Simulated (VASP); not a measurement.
A run of VASP 6.6.1 is set up as follows.

Contents of INCAR:

```
SYSTEM = Pt
PREC = Accurate ; ENCUT = 500
EDIFF = 1E-6 ; ISMEAR = -1
SIGMA = 0.05 ; LREAL = .FALSE.
LASPH = .TRUE. ; NELM = 120
ALGO = Normal ; ISIF = 2
LWAVE = .FALSE. ; LCHARG = .TRUE.
GGA = PE ; LELF = .TRUE.
LVHAR = .TRUE. ; NBANDS = 11
GGA_COMPAT = .FALSE.
```

File KPOINTS:

```
regular mesh
0
G
  17 17 17
  0 0 0
```

POSCAR

```
Pt
1.0
    0.0000000000      1.9850766802      1.9850766802
    1.9850766802      0.0000000000      1.9850766802
    1.9850766802      1.9850766802      0.0000000000
Pt
1
Direct
    0.0000000000      0.0000000000      0.0000000000
```

Potentials or basis: VASP PAW PBE potentials, release 64 (Pt).

Launch:

```console
$ cat potpaw_PBE.64/Pt/POTCAR > POTCAR
$ mpirun -np 1 vasp_std > vasp.out
```

Question: Predict the band gap on the k mesh.

Answer: Zero (bands 5 and 6 overlap by 2.05 eV).

Question: Predict the pressure.

Answer: -0.5 GPa.

Caveat: spin-orbit coupling is left out, which moves the levels of the heavy elements.

The PBE single point behind this needed 15 s of wall time on one MPI rank of Intel Xeon 8481C. The host was shared with other jobs.
